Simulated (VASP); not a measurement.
# Al3GaN4: single point with r2SCAN

Al3GaN4:

```xyz
8
Lattice="4.3352 0.0000 0.0000 0.0000 4.3352 0.0000 0.0000 0.0000 4.3352" Properties=species:S:1:pos:R:3 pbc="T T T"
Al    2.1676    2.1676    0.0000
Al    2.1676    0.0000    2.1676
Al    0.0000    2.1676    2.1676
Ga    0.0000    0.0000    0.0000
N     3.2274    3.2274    1.1078
N     3.2274    1.1078    3.2274
N     1.1078    3.2274    3.2274
N     1.1078    1.1078    1.1078
```

This cell differs from its parent crystal: equal strain along all axes, cell held: -1.5 %, then relaxed in part.

```
Program                : VASP 6.6.1
Task                   : single point
Functional             : r2SCAN
Potentials or basis    : VASP PAW PBE potentials, release 64 (Al, Ga_d, N)
Cutoff                 : 520 eV
k mesh                 : 6 × 6 × 6
Occupations            : gaussian, width 0.02 eV
Spin                   : no spin polarisation
Dipole correction      : no
Further INCAR settings : ALGO = Normal; EDIFF = 1e-06; NBANDS = 31
```

```json
{
 "Pressure": "10.3 GPa",
 "Largest force": "0.092 eV/Å",
 "Band gap on the k mesh": "4.04 eV"
}
```

Forces in eV/Å, atoms in the order of the input:
```
Al   0.000  0.000  0.000
Al   0.000  0.000  0.000
Al   0.000  0.000  0.000
Ga   0.000  0.000  0.000
N   -0.053 -0.053  0.053
N   -0.053  0.053 -0.053
N    0.053 -0.053 -0.053
N    0.053  0.053  0.053
```

Levels at points of the mesh, in eV from the valence-band top:
| k point | band 18 | band 19 | band 20 | band 21 | band 22 | band 23 | band 24 | band 25 |
| --- | --- | --- | --- | --- | --- | --- | --- | --- |
| (0.00, 0.00, 0.00) | -2.11 | 0.00 | 0.00 | 0.00 | 4.04 | 4.04 | 4.04 | 4.50 |
| (0.50, 0.00, 0.00) | -1.31 | -1.31 | -0.97 | -0.97 | 6.50 | 6.56 | 6.90 | 6.90 |
| (0.50, 0.50, 0.00) | -0.91 | -0.59 | -0.54 | -0.54 | 8.45 | 8.50 | 8.50 | 8.74 |
| (0.50, 0.50, 0.50) | -0.64 | -0.36 | -0.36 | -0.36 | 6.61 | 8.21 | 8.21 | 8.21 |

Wall time 110 s on 1 thread of Intel(R) Xeon(R) Platinum 8259CL CPU @ 2.50GHz (Skylake/Cascade Lake), with other jobs on the host, peak memory 0.21 GiB.

Caveat: the cell differs from its parent crystal (equal strain along all axes, cell held: -1.5 %, then relaxed in part); the cell stands under pressure; the PAW data sets were made with another functional, which shifts forces and pressure a little. A k mesh can miss the band edges.
